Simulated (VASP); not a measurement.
# RuS (P1) in VASP: single point with PBE

Aim: the single point of RuS with PBE.

Program: VASP 6.6.1. These are calculated values, not measurements. Logs are shortened: lines on timing, memory, paths and dates and some standing lists are left out, and cuts for length are marked.

## 1. The cell of the first run

The typed cell holds 2 atoms: a = 3.647 Å, b = 3.667 Å, c = 3.636 Å, α = 59.92°, β = 60.51°, γ = 59.98°.

## 2. Single point, PBE (atoms moved at random and the cell strained at random)

INCAR

```
SYSTEM = RuS
PREC = Accurate
ENCUT = 520
EDIFF = 1E-6
ISMEAR = 0
SIGMA = 0.05
LREAL = .False.
LASPH = .True.
NELM = 80
ALGO = Normal
ISIF = 2
LWAVE = .False.
LCHARG = .True.
GGA = PE
LELF = .True.
LVHAR = .True.
NBANDS = 17
```

KPOINTS

```
Automatic mesh
0
Gamma
  10 10 10
  0 0 0
```

POSCAR

```
RuS
1.0
   -0.0081160787      2.5632861783      2.5948349283
    2.5917699103     -0.0068650201      2.5935838698
    2.5859396002      2.5562048096     -0.0010347100
Ru S
1 1
Direct
   -0.0143238108      0.0276494574     -0.0153751191
    0.2643238108      0.2223505426      0.2653751191
```

Potentials or basis: VASP PAW PBE potentials, release 64 (Ru_pv, S).

On the command line:

```console
> cat potpaw_PBE.64/Ru_pv/POTCAR potpaw_PBE.64/S/POTCAR > POTCAR
> mpirun -np 1 vasp_std > vasp.out
```

OUTCAR:

```text
SYSTEM = RuS
   PREC = Accurate
   ENCUT = 520
   EDIFF = 1E-6
   ISMEAR = 0
   LREAL = .False.
   LASPH = .True.
   NELM = 80
   ISIF = 2
   GGA = PE

 ion  position               nearest neighbor table
   1  0.986  0.028  0.985-   2 2.15   2 2.16   2 2.25   2 2.41
   2  0.264  0.222  0.265-   1 2.15   1 2.16   1 2.25   1 2.41

  LATTYP: Found a triclinic cell.
 ALAT       =     3.6471093374
 B/A-ratio  =     1.4228951029
 C/A-ratio  =     0.9969830305
 COS(alpha) =     0.0005685080
 COS(beta)  =     0.4931153674
 COS(gamma) =     0.7113877494

  Lattice vectors:

 A1 = (   0.0058303101,  -2.5630698297,   2.5946185798)
 A2 = (  -0.0022857686,   0.0002163486,   5.1894535081)
 A3 = (  -2.5859396002,  -2.5562048096,   0.0010347100)

Analysis of symmetry for initial positions (statically):
=====================================================================
 Subroutine PRICEL returns:
 Original cell was already a primitive cell.

 Routine SETGRP: Setting up the symmetry group for a
 triclinic supercell.

 Subroutine GETGRP returns: Found  1 space group operations
 (whereof  1 operations were pure point group operations)
 out of a pool of  2 trial point group operations.

The static configuration has the point symmetry C_1 .

Analysis of symmetry for dynamics (positions and initial velocities):
=====================================================================
 Subroutine PRICEL returns:
 Original cell was already a primitive cell.

 Routine SETGRP: Setting up the symmetry group for a
 triclinic supercell.

 Subroutine GETGRP returns: Found  1 space group operations
 (whereof  1 operations were pure point group operations)
 out of a pool of  2 trial point group operations.

The dynamic configuration has the point symmetry C_1 .

 Subroutine INISYM returns: Found  1 space group operations
 (whereof  1 operations are pure point group operations),
 and found     1 'primitive' translations

----------------------------------------------------------------------------------------

                                     Primitive cell

  volume of cell :      34.4894

  direct lattice vectors                    reciprocal lattice vectors
    -0.008116079  2.563286178  2.594834928    -0.192225251  0.194539256  0.192605739
     2.591769910 -0.006865020  2.593583870     0.192395081 -0.194555059  0.192791372
     2.585939600  2.556204810 -0.001034710     0.193274469  0.195604276 -0.192621542

  length of vectors
     3.647419664  3.666605472  3.636106120     0.334504170  0.334717868  0.335736670

  position of ions in fractional coordinates (direct lattice)
     0.985676189  0.027649457  0.984624881
     0.264323811  0.222350543  0.265375119

  ion indices of the primitive-cell ions
   primitive index   ion index
                 1           1
                 2           2

----------------------------------------------------------------------------------------

 KPOINTS: Automatic mesh

Automatic generation of k-mesh.
 Grid dimensions read from file:
 generate k-points for:   10   10   10

 Generating k-lattice:

  Cartesian coordinates                     Fractional coordinates (reciprocal lattice)
    -0.019222525  0.019453926  0.019260574     0.100000000  0.000000000  0.000000000
     0.019239508 -0.019455506  0.019279137     0.000000000  0.100000000 -0.000000000
     0.019327447  0.019560428 -0.019262154     0.000000000 -0.000000000  0.100000000

  Length of vectors
     0.033450417  0.033471787  0.033573667

  Shift w.r.t. Gamma in fractional coordinates (k-lattice)
     0.000000000  0.000000000  0.000000000

 Subroutine IBZKPT returns following result:
 ===========================================

 Found    504 irreducible k-points:

 Following reciprocal coordinates:
            Coordinates               Weight
  0.000000  0.000000  0.000000      1.000000
  0.100000 -0.000000 -0.000000      2.000000
  0.200000 -0.000000 -0.000000      2.000000
  0.300000 -0.000000 -0.000000      2.000000
  0.400000 -0.000000 -0.000000      2.000000
  0.500000 -0.000000 -0.000000      1.000000
[... 16 lines left out ...]
 -0.400000  0.200000 -0.000000      2.000000
 -0.300000  0.200000 -0.000000      2.000000
 [... further k-points ...]
   k-points           NKPTS =    504   k-points in BZ     NKDIM =    504   number of bands    NBANDS=     17
   number of dos      NEDOS =    301   number of ions     NIONS =      2
   total plane-waves  NPLWV =  21952
   dimension x,y,z NGX =    28 NGY =   28 NGZ =   28
   dimension x,y,z NGXF=    56 NGYF=   56 NGZF=   56
   ions per type =               1   1
   NGX,Y,Z   is equivalent  to a cutoff of  12.76, 12.70, 12.80 a.u.
   NGXF,Y,Z  is equivalent  to a cutoff of  25.52, 25.39, 25.60 a.u.
 SYSTEM =  RuS
   PREC   = accura    normal or accurate (medium, high low for compatibility)
   ISTART =      0    job   : 0-new  1-cont  2-samecut
   ICHARG =      2    charge: 1-file 2-atom 10-const
   ISPIN  =      1    spin polarized calculation?
   LNONCOLLINEAR =      F non collinear calculations
   LSORBIT =      F    spin-orbit coupling
   LASPH  =      T    aspherical Exc in radial PAW
   ENCUT  =  520.0 eV  38.22 Ry    6.18 a.u.   6.78  6.82  6.76*2*pi/ulx,y,z
   NELM   =     80;   NELMIN=  2; NELMDL= -5     # of ELM steps
   EDIFF  = 0.1E-05   stopping-criterion for ELM
   LREAL  =      F    real-space projection
   EDIFFG = 0.1E-04   stopping-criterion for IOM
   NSW    =      0    number of steps for IOM
   IBRION =     -1    ionic relax: 0-MD 1-quasi-New 2-CG
   NFREE  =      0    steps in history (QN), initial steepest desc. (CG)
   ISIF   =      2    stress and relaxation
   ISYM   =      2    0-nonsym 1-usesym 2-fastsym
   POTIM  = 0.5000    time-step for ionic-motion
   TEBEG  =    0.0;   TEEND  =   0.0 temperature during run
   PSTRESS=    0.0 pullay stress
   NELECT =      20.0000    total number of electrons
   NUPDOWN=      -1.0000    fix difference up-down
   EMIN   =  10.00;   EMAX   =-10.00  energy-range for DOS
   EFERMI =   0.00;   METHOD = LEGACY
   ISMEAR =     0;   SIGMA  =   0.05  broadening in eV -4-tet -1-fermi 0-gaus
   EFERMI_NEDOS =   21; number of points for ismear=-14 and -15
   IALGO  =     38    algorithm
   IMIX   =      4    mixing-type and parameters
     AMIX     =   0.40;   BMIX     =  1.00
     AMIX_MAG =   1.60;   BMIX_MAG =  1.00
  volume/ion in A,a.u.               =      17.24       116.37
  Fermi-wavevector in a.u.,A,eV,Ry     =   1.365180  2.579816 25.357390  1.863716
  Thomas-Fermi vector in A             =   2.491431
   LORBIT       =      0    0 simple, 1 ext, 2 COOP (PROOUT), +10 PAW based schemes
   GGA     = PE    functional components
   LHFCALC =     F    Hartree Fock is set to
   AEXX    =    0.0000 exact exchange contribution
   IVDW    =     0    specifies the selected vdW correction
   LEPSILON=     F    determine dielectric tensor
   LRPA    =     F    only Hartree local field effects (RPA)
 non-spin polarized calculation
 Gauss-broadening in eV      SIGMA  =   0.05
  energy-cutoff  :      520.00
  volume of cell :       34.49
 maximum number of plane-waves:       943
   NGX = 13   NGY = 13   NGZ = 13

 number of electron      19.9999999 magnetization

 Free energy of the ion-electron system (eV)
  ---------------------------------------------------
  ext. energy  EPLUGINS =         0.00000000
  ---------------------------------------------------
  free energy    TOTEN  =       -13.43108551 eV

  energy without entropy =      -13.42962240  energy(sigma->0) =      -13.43035396

 E-fermi :   8.4145     XC(G=0): -11.2453

 val. band max:        8.4092295183   @ k =  -0.3000  -0.2000   0.4000
 cond. band min:       8.4204762697   @ k =   0.3000   0.4000   0.0000
 fundamental gap:      0.0112467514
 Fermi energy:         8.4144820056

 k-point     1 :       0.0000    0.0000    0.0000
  band No.  band energies     occupation
      1     -34.7032      2.00000
      2     -34.5550      2.00000
      3     -34.3613      2.00000
      4      -7.1665      2.00000
      5       1.7607      2.00000
      6       1.9035      2.00000
[... 9 lines left out ...]
     16      16.9342      0.00000
     17      19.5124      0.00000

 k-point     2 :       0.1000   -0.0000   -0.0000
  band No.  band energies     occupation
      1     -34.7071      2.00000
      2     -34.5571      2.00000
      3     -34.3623      2.00000
      4      -7.0772      2.00000
      5       1.7061      2.00000
      6       1.9777      2.00000
[... 9 lines left out ...]
     16      16.9511      0.00000
     17      19.5125      0.00000

 k-point     3 :       0.2000   -0.0000   -0.0000
  band No.  band energies     occupation
      1     -34.7176      2.00000
      2     -34.5625      2.00000
      3     -34.3648      2.00000
      4      -6.8382      2.00000
      5       1.5781      2.00000
      6       2.2110      2.00000
[... 9 lines left out ...]
     16      17.1768      0.00000
     17      19.5124      0.00000

 k-point     4 :       0.3000   -0.0000   -0.0000
  band No.  band energies     occupation
      1     -34.7310      2.00000
      2     -34.5688      2.00000
      3     -34.3679      2.00000
      4      -6.5330      2.00000
      5       1.5254      2.00000
      6       2.5126      2.00000
[... 9 lines left out ...]
     16      17.6964      0.00000
     17      19.5128      0.00000
[... 343 lines left out ...]
      1     -34.7454      2.00000
      2     -34.5765      2.00000
      3     -34.3777      2.00000
      4      -6.0965      2.00000
      5       1.6567      2.00000
      6       2.8170      2.00000
[... 9 lines left out ...]
     16      18.2483      0.00000
     17      19.5141      0.00000

 k-point    23 :      -0.4000    0.2000   -0.0000
  band No.  band energies     occupation
      1     -34.7429      2.00000
      2     -34.5755      2.00000
      3     -34.3815      2.00000
      4      -6.0926      2.00000
      5       1.7896      2.00000
      6       2.5755      2.00000
[... 9 lines left out ...]
     16      18.2918      0.00000
     17      19.5142      0.00000

 k-point    24 :      -0.3000    0.2000   -0.0000
  band No.  band energies     occupation
      1     -34.7337      2.00000
      2     -34.5716      2.00000
      3     -34.3838      2.00000
      4      -6.2466      2.00000
      5       1.7218      2.00000
      6       2.3866      2.00000
[... 9 lines left out ...]
     16      17.8779      0.00000
     17      19.5148      0.00000

 [... further k-points ...]

------------------------ aborting loop because EDIFF is reached ----------------------------------------

  FORCE on cell =-STRESS in cart. coord.  units (eV):
  Direction    XX          YY          ZZ          XY          YZ          ZX
  --------------------------------------------------------------------------------------
  -------------------------------------------------------------------------------------
  Total        1.2887409      1.1194679      1.2599247      0.8173988      0.5900984     -1.9916955
  in kB       59.8675063     52.0040523     58.5288705     37.9716563     27.4125852    -92.5227403
  external PRESSURE =      56.8001430 kB  Pullay stress =       0.0000000 kB

 VOLUME and BASIS-vectors are now :
 -----------------------------------------------------------------------------
  energy-cutoff  :      520.00
  volume of cell :       34.49
      direct lattice vectors                 reciprocal lattice vectors
    -0.008116079  2.563286178  2.594834928    -0.192225251  0.194539256  0.192605739
     2.591769910 -0.006865020  2.593583870     0.192395081 -0.194555059  0.192791372
     2.585939600  2.556204810 -0.001034710     0.193274469  0.195604276 -0.192621542

 POSITION                                       TOTAL-FORCE (eV/Angst)
 -----------------------------------------------------------------------------------
      2.60984      5.04328      2.62836        -0.543593      2.256958     -0.770133
      1.26038      1.35436      1.26229         0.543593     -2.256958      0.770133
 -----------------------------------------------------------------------------------
    total drift:                               -0.000150      0.000178     -0.000285

  FREE ENERGIE OF THE ION-ELECTRON SYSTEM (eV)
  ---------------------------------------------------
  free  energy   TOTEN  =       -13.4310855084 eV

  energy  without entropy=      -13.4296224046  energy(sigma->0) =      -13.43035396
```

Run time: 7.3 min. Hardware: 1 thread of AMD EPYC 7R43 (Zen 3), shared host; peak memory 0.35 GiB.

What came out:

```yaml
Free_energy: -13.4311 eV
Pressure: 5.7 GPa
Largest_force: 2.446 eV/Å
Band_gap_on_the_k_mesh: zero (bands 10 and 11 overlap by 2.50 eV)
```

Forces on the atoms (eV/Å):
```
Ru  -0.544  2.257 -0.770
S    0.544 -2.257  0.770
```

Caveat: the cell differs from its parent crystal (atoms moved at random and the cell strained at random); the cell stands under pressure; forces of over 1 eV/Å act on the atoms, so gaps and moduli don't describe the material at rest.
